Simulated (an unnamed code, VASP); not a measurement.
**One calculation of Sb, two programs**

INCAR

```
ALGO = Normal
EDIFF = 1E-7
EDIFFG = -0.04
ENCUT = 600
GGA = PE
IBRION = 2
ISIF = 3
ISMEAR = 0
LASPH = True
LCHARG = False
LREAL = False
LWAVE = False
NELM = 100
NSW = 90
PREC = Accurate
SIGMA = 0.1
```

KPOINTS

```
k-points
0
Gamma
  4 4 4
```

The input POSCAR:

```
Sb
1.0
    0.0000000000      3.2448122108      3.2448122108
    3.2448122108      0.0000000000      3.2448122108
    3.2448122108      3.2448122108      0.0000000000
Sb
2
Direct
    0.5000000000      0.5000000000      0.5000000000
    0.7500000000      0.7500000000      0.7500000000
```

Input for the unnamed code:

```yaml
crystal:
  lattice:
    - [0.0, 3.2448122108, 3.2448122108]
    - [3.2448122108, 0.0, 3.2448122108]
    - [3.2448122108, 3.2448122108, 0.0]
  atoms:
    - { symbol: Sb, position: [0.5, 0.5, 0.5] }
    - { symbol: Sb, position: [0.75, 0.75, 0.75] }
basis:
  ecutwfc: 420
kpoints:
  mp_grid: { grid: [4, 4, 4] }
hamiltonian:
  xc: pbe
scf:
  occupations: { method: gaussian, width: 0.1 }
  lower_state_search: "off"
output:
  forces: true
  stress: true
  eigenvalues: true
relax:
  adjacent_minimum: "off"
  f_tol: 0.04
  max_steps: 70
  cell: { stress_tol: 0.4 }
```

Alike in both runs: task relaxation of cell and atoms; functional PBE; k mesh 4 × 4 × 4; occupations gaussian, width 0.1 eV; no spin polarisation.

```csv
,VASP,unnamed code
version,VASP 6.6.1,unnamed code
potentials or method,"VASP PAW PBE potentials, release 64 (Sb), cutoff 600 eV","scalar-relativistic, plane waves, PAW"
valence electrons in the cell,10,30
```

```tsv
	VASP	unnamed code	unnamed code less VASP
gap on the k mesh at the Fermi level, each at its own relaxed structure (eV)	none	none	-
relaxed volume (Å³/atom)	41.83	41.75	-0.078
relaxed cell length with the largest relative difference (Å)	4.909	4.906	-0.0031
```

A gap of «none» marks a metal or a gap that the smearing closes. VASP's potentials hold 10 valence electrons a cell and the unnamed code's 30, so a difference there can come from the potentials and not from the codes.

The k mesh is coarse, so the values compare programs but aren't converged. Neither program's run includes spin-orbit coupling. Noted on VASP's run: the volume moved by over 15 %.
